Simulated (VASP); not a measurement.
# YbHF2 (P1) in VASP: single point with PBE

Aim: the single point of YbHF2 with PBE.

Everything below comes from runs of VASP 6.6.1. Logs are shortened: lines on timing, memory, paths and dates and some standing lists are left out, and cuts for length are marked.

## (1) The cell of the first run

The typed cell holds 8 atoms: a = 6.090 Å, b = 3.877 Å, c = 4.355 Å, α = 86.61°, β = 108.64°, γ = 88.01°.

## (2) Single point, PBE, collinear spin, zero start

File INCAR:

```
SYSTEM = YbHF2
PREC     = Accurate       ! precision mode
ENCUT    = 520            ! plane-wave cutoff, eV
EDIFF    = 1E-6           ! SCF threshold, eV
ISMEAR   = -1             ! smearing method
SIGMA    = 0.1            ! smearing width, eV
LREAL    = .FALSE.        ! projectors in reciprocal space
LASPH    = .TRUE.         ! aspherical terms in the spheres
NELM     = 150            ! most SCF steps
ALGO     = Normal         ! electronic algorithm
ISIF     = 2              ! what is computed and relaxed
LWAVE    = .FALSE.        ! write WAVECAR
LCHARG   = .FALSE.        ! write CHGCAR
ISPIN    = 2              ! spin polarisation
MAGMOM   = 0 0 0 0 0 0 0 0 ! initial moments
LORBIT   = 11             ! projections on sites
LMAXMIX  = 6              ! l up to which the mixer works
GGA      = PE             ! functional
NBANDS   = 53             ! bands
```

File KPOINTS:

```
Automatic mesh
0
Gamma
  3 5 5
  0.5 0.5 0
```

File POSCAR:

```
YbHF2
1.0
    6.0891430000      0.1069240000      0.0508390000
    0.0652110000      3.8740470000      0.1406040000
   -1.4290850000      0.1325710000      4.1118150000
F Yb H
4 2 2
Direct
    0.5673730000      0.7535690000      0.7524020000
    0.4308440000      0.2471460000      0.2534240000
    0.0527720000      0.7558170000      0.7717810000
    0.9490030000      0.2513240000      0.2326850000
    0.1905000000      0.7477590000      0.3334180000
    0.8090730000      0.2446860000      0.6716680000
    0.5779510000      0.7542720000      0.9849600000
    0.4196690000      0.2460430000      0.0157840000
```

Potentials or basis: VASP PAW PBE potentials, release 64 (F, Yb, H).

Command:

```sh
cat potpaw_PBE.64/F/POTCAR potpaw_PBE.64/Yb/POTCAR potpaw_PBE.64/H/POTCAR > POTCAR
mpirun -np 1 vasp_std > vasp.out
```

OUTCAR:

```text
SYSTEM = YbHF2
   PREC = Accurate
   ENCUT = 520
   EDIFF = 1E-6
   ISMEAR = -1
   LREAL = .FALSE.
   LASPH = .TRUE.
   NELM = 150
   ISIF = 2
   ISPIN = 2
   LORBIT = 11
   GGA = PE

 ion  position               nearest neighbor table
   1  0.567  0.754  0.752-   7 0.99   5 2.43   6 2.52   6 2.53
   2  0.431  0.247  0.253-   8 1.02   6 2.44   5 2.50   5 2.54
   3  0.053  0.756  0.772-   6 2.30   5 2.32   5 2.32   6 2.49
   4  0.949  0.251  0.233-   6 2.32   6 2.33   5 2.34   5 2.44
   5  0.191  0.748  0.333-   3 2.32   3 2.32   4 2.34   1 2.43   4 2.44   2 2.50   2 2.54   6 3.49
                             6 3.67   6 3.68   6 3.77
   6  0.809  0.245  0.672-   3 2.30   4 2.32   4 2.33   2 2.44   3 2.49   1 2.52   1 2.53   5 3.49
                             5 3.67   5 3.68   5 3.77
   7  0.578  0.754  0.985-   1 0.99
   8  0.420  0.246  0.016-   2 1.02

  LATTYP: Found a triclinic cell.
 ALAT       =     4.3550983458
 B/A-ratio  =     1.3776230681
 C/A-ratio  =     2.5969088438
 COS(alpha) =     0.0030801994
 COS(beta)  =     0.5574635219
 COS(gamma) =     0.7641031127

  Lattice vectors:

 A1 = (   1.4290850000,  -0.1325710000,  -4.1118150000)
 A2 = (   1.3638740000,  -4.0066180000,  -4.2524190000)
 A3 = (  -3.1005510000,   7.3760280000,  -7.9932610000)

Analysis of symmetry for initial positions (statically):
=====================================================================
 Subroutine PRICEL returns:
 Original cell was already a primitive cell.

 Routine SETGRP: Setting up the symmetry group for a
 triclinic supercell.

 Subroutine GETGRP returns: Found  1 space group operations
 (whereof  1 operations were pure point group operations)
 out of a pool of  2 trial point group operations.

The static configuration has the point symmetry C_1 .

Analysis of symmetry for dynamics (positions and initial velocities):
=====================================================================
 Subroutine PRICEL returns:
 Original cell was already a primitive cell.

 Routine SETGRP: Setting up the symmetry group for a
 triclinic supercell.

 Subroutine GETGRP returns: Found  1 space group operations
 (whereof  1 operations were pure point group operations)
 out of a pool of  2 trial point group operations.

The dynamic configuration has the point symmetry C_1 .

Analysis of structural, dynamic, and magnetic symmetry:
=====================================================================
 Subroutine PRICEL returns:
 Original cell was already a primitive cell.

 Routine SETGRP: Setting up the symmetry group for a
 triclinic supercell.

 Subroutine GETGRP returns: Found  1 space group operations
 (whereof  1 operations were pure point group operations)
 out of a pool of  2 trial point group operations.

The overall configuration has the point symmetry C_1 .

 Subroutine INISYM returns: Found  1 space group operations
 (whereof  1 operations are pure point group operations),
 and found     1 'primitive' translations

----------------------------------------------------------------------------------------

                                     Primitive cell

  volume of cell :      97.1144

  direct lattice vectors                    reciprocal lattice vectors
     6.089143000  0.106924000  0.050839000     0.163834824 -0.004830082  0.057097466
     0.065211000  3.874047000  0.140604000    -0.004457751  0.258561826 -0.009885733
    -1.429085000  0.132571000  4.111815000    -0.001873241 -0.008781832  0.242833687

  length of vectors
     6.090293903  3.877146131  4.355098346     0.173566414  0.258789137  0.242999648

  position of ions in fractional coordinates (direct lattice)
     0.567373000  0.753569000  0.752402000
     0.430844000  0.247146000  0.253424000
     0.052772000  0.755817000  0.771781000
     0.949003000  0.251324000  0.232685000
     0.190500000  0.747759000  0.333418000
     0.809073000  0.244686000  0.671668000
     0.577951000  0.754272000  0.984960000
     0.419669000  0.246043000  0.015784000

  ion indices of the primitive-cell ions
[... 69 lines left out ...]
   NGX,Y,Z   is equivalent  to a cutoff of  13.10, 12.86, 12.22 a.u.
   NGXF,Y,Z  is equivalent  to a cutoff of  26.20, 25.73, 24.43 a.u.
 SYSTEM =  YbHF2
   PREC   = accura    normal or accurate (medium, high low for compatibility)
   ISTART =      0    job   : 0-new  1-cont  2-samecut
   ICHARG =      2    charge: 1-file 2-atom 10-const
   ISPIN  =      2    spin polarized calculation?
   LNONCOLLINEAR =      F non collinear calculations
   LSORBIT =      F    spin-orbit coupling
   LASPH  =      T    aspherical Exc in radial PAW
   ENCUT  =  520.0 eV  38.22 Ry    6.18 a.u.  11.32  7.21  8.10*2*pi/ulx,y,z
   NELM   =    150;   NELMIN=  2; NELMDL= -5     # of ELM steps
   EDIFF  = 0.1E-05   stopping-criterion for ELM
   LREAL  =      F    real-space projection
   EDIFFG = 0.1E-04   stopping-criterion for IOM
   NSW    =      0    number of steps for IOM
   IBRION =     -1    ionic relax: 0-MD 1-quasi-New 2-CG
   NFREE  =      0    steps in history (QN), initial steepest desc. (CG)
   ISIF   =      2    stress and relaxation
   ISYM   =      2    0-nonsym 1-usesym 2-fastsym
   POTIM  = 0.5000    time-step for ionic-motion
   TEBEG  =    0.0;   TEEND  =   0.0 temperature during run
   PSTRESS=    0.0 pullay stress
   NELECT =      78.0000    total number of electrons
   NUPDOWN=      -1.0000    fix difference up-down
   EMIN   =  10.00;   EMAX   =-10.00  energy-range for DOS
   EFERMI =   0.00;   METHOD = LEGACY
   ISMEAR =    -1;   SIGMA  =   0.10  broadening in eV -4-tet -1-fermi 0-gaus
   EFERMI_NEDOS =   21; number of points for ismear=-14 and -15
   IALGO  =     38    algorithm
   IMIX   =      4    mixing-type and parameters
     AMIX     =   0.40;   BMIX     =  1.00
     AMIX_MAG =   1.60;   BMIX_MAG =  1.00
  volume/ion in A,a.u.               =      12.14        81.92
  Fermi-wavevector in a.u.,A,eV,Ry     =   1.521756  2.875703 31.507588  2.315742
  Thomas-Fermi vector in A             =   2.630428
   LORBIT       =     11    0 simple, 1 ext, 2 COOP (PROOUT), +10 PAW based schemes
   GGA     = PE    functional components
   LHFCALC =     F    Hartree Fock is set to
   AEXX    =    0.0000 exact exchange contribution
   IVDW    =     0    specifies the selected vdW correction
   LEPSILON=     F    determine dielectric tensor
   LRPA    =     F    only Hartree local field effects (RPA)
 spin polarized calculation
  energy-cutoff  :      520.00
  volume of cell :       97.11
 maximum number of plane-waves:      2629
 NGX is ok and might be reduce to    48
   NGX = 23   NGY = 15   NGZ = 17

 number of electron      78.0000014 magnetization      -0.0002998

 number of electron      78.0000014 magnetization       0.0000109

 Free energy of the ion-electron system (eV)
  ---------------------------------------------------
  ext. energy  EPLUGINS =         0.00000000
  ---------------------------------------------------
  free energy    TOTEN  =       -36.40596769 eV

  energy without entropy =      -36.30367324  energy(sigma->0) =      -36.35482046

 E-fermi :   4.4682     XC(G=0): -10.3678

 val. band max:        4.4610589862   @ k =  -0.1667   0.3000  -0.0000
 cond. band min:       4.4884624661   @ k =   0.1667   0.3000  -0.0000
 fundamental gap:      0.0274034799
 Fermi energy:         4.4682069512

 spin component 1

 k-point     1 :       0.1667    0.1000    0.0000
  band No.  band energies     occupation
      1     -48.0124      1.00000
      2     -47.9852      1.00000
      3     -24.6944      1.00000
      4     -24.3019      1.00000
      5     -23.1954      1.00000
      6     -22.6565      1.00000
[... 1285 lines left out ...]
     50       9.8048      0.00000
     51      10.1271      0.00000

 [... further k-points ...]

 spin component 2

 k-point     1 :       0.1667    0.1000    0.0000
  band No.  band energies     occupation
      1     -48.0124      1.00000
      2     -47.9852      1.00000
      3     -24.6944      1.00000
      4     -24.3018      1.00000
      5     -23.1954      1.00000
      6     -22.6565      1.00000
[... 1285 lines left out ...]
     50       9.8048      0.00000
     51      10.1271      0.00000

 [... further k-points ...]

 [bands above 51 left out]

------------------------ aborting loop because EDIFF is reached ----------------------------------------

  FORCE on cell =-STRESS in cart. coord.  units (eV):
  Direction    XX          YY          ZZ          XY          YZ          ZX
  --------------------------------------------------------------------------------------
  -------------------------------------------------------------------------------------
  Total        3.9933565      5.4443563      8.6587752     -0.7824183     -0.0236637     -1.5879030
  in kB       65.8817191     89.8200697    142.8510087    -12.9082046     -0.3903998    -26.1969552
  external PRESSURE =      99.5175992 kB  Pullay stress =       0.0000000 kB

 VOLUME and BASIS-vectors are now :
 -----------------------------------------------------------------------------
  energy-cutoff  :      520.00
  volume of cell :       97.11
      direct lattice vectors                 reciprocal lattice vectors
     6.089143000  0.106924000  0.050839000     0.163834824 -0.004830082  0.057097466
     0.065211000  3.874047000  0.140604000    -0.004457751  0.258561826 -0.009885733
    -1.429085000  0.132571000  4.111815000    -0.001873241 -0.008781832  0.242833687

 POSITION                                       TOTAL-FORCE (eV/Angst)
 -----------------------------------------------------------------------------------
      2.42871      3.07977      3.22854         1.379429     -0.332220     -2.585379
      2.27742      1.03712      1.09869        -1.270376      0.285674      2.351675
     -0.73232      3.03603      3.28237        -0.520333     -0.357113      0.066253
      5.46248      1.10596      1.04034         0.507389      0.216062     -0.050118
      0.73226      2.96142      1.48578         0.334995     -0.267853      0.550554
      3.98265      1.12348      2.83731        -0.361367      0.441719     -0.568147
      2.16082      3.11446      4.18541        -0.816792      0.258119      2.645765
      2.54891      1.00015      0.12083         0.747055     -0.244389     -2.410602
 -----------------------------------------------------------------------------------
    total drift:                                0.000376     -0.002005     -0.000665

  FREE ENERGIE OF THE ION-ELECTRON SYSTEM (eV)
  ---------------------------------------------------
  free  energy   TOTEN  =       -36.4059676899 eV

  energy  without entropy=      -36.3036732398  energy(sigma->0) =      -36.35482046

 total charge

# of ion       s       p       d       f       tot
--------------------------------------------------
    1        1.768   4.401   0.000   0.000   6.168
    2        1.768   4.391   0.000   0.000   6.159
    3        1.741   4.379   0.000   0.000   6.119
    4        1.740   4.378   0.000   0.000   6.118
    5        2.094   6.042   0.287  13.766  22.190
    6        2.095   6.042   0.287  13.766  22.191
    7        0.510   0.128   0.000   0.000   0.637
    8        0.494   0.113   0.000   0.000   0.607
--------------------------------------------------
tot         12.210  29.874   0.574  27.533  70.191

 magnetization (x)

# of ion       s       p       d       f       tot
--------------------------------------------------
    1       -0.000  -0.000   0.000   0.000  -0.000
    2        0.000   0.000   0.000   0.000   0.000
    3        0.000   0.000   0.000   0.000   0.000
    4       -0.000  -0.000   0.000   0.000  -0.000
    5        0.000   0.000   0.000  -0.000   0.000
    6       -0.000  -0.000  -0.000  -0.000  -0.000
    7       -0.000  -0.000   0.000   0.000  -0.000
    8        0.000   0.000   0.000   0.000   0.000
--------------------------------------------------
tot          0.000  -0.000  -0.000  -0.000  -0.000
```

Run time: 13 min. Hardware: 1 thread of AMD EPYC 9R45 (Zen 5), shared host; peak memory 0.42 GiB.

Results:

| Item | Value |
| --- | --- |
| Free energy | -36.4060 eV |
| Pressure | 10.0 GPa |
| Largest force | 2.949 eV/Å |
| Band gap on the k mesh | zero (filled and empty bands overlap) |
| Net moment | 0.00 μB per cell |
| Valence electrons inside the program's atomic spheres | F 6.17, 6.16, 6.12 (each value once); Yb 22.19; H 0.64, 0.61 |

Forces in eV/Å, atoms in the order of the input:
```
F    1.379 -0.332 -2.585
F   -1.270  0.286  2.352
F   -0.520 -0.357  0.066
F    0.507  0.216 -0.050
Yb   0.335 -0.268  0.551
Yb  -0.361  0.442 -0.568
H   -0.817  0.258  2.646
H    0.747 -0.244 -2.411
```

Stress tensor (GPa, compression positive):
```
 6.59 -1.29 -2.62
-1.29  8.98 -0.04
-2.62 -0.04 14.29
```

Caveat: the k points lie up to 0.36 Å⁻¹ apart; spin-orbit coupling is left out, which moves the levels of the heavy elements; forces of over 1 eV/Å act on the atoms, so gaps and moduli don't describe the material at rest.
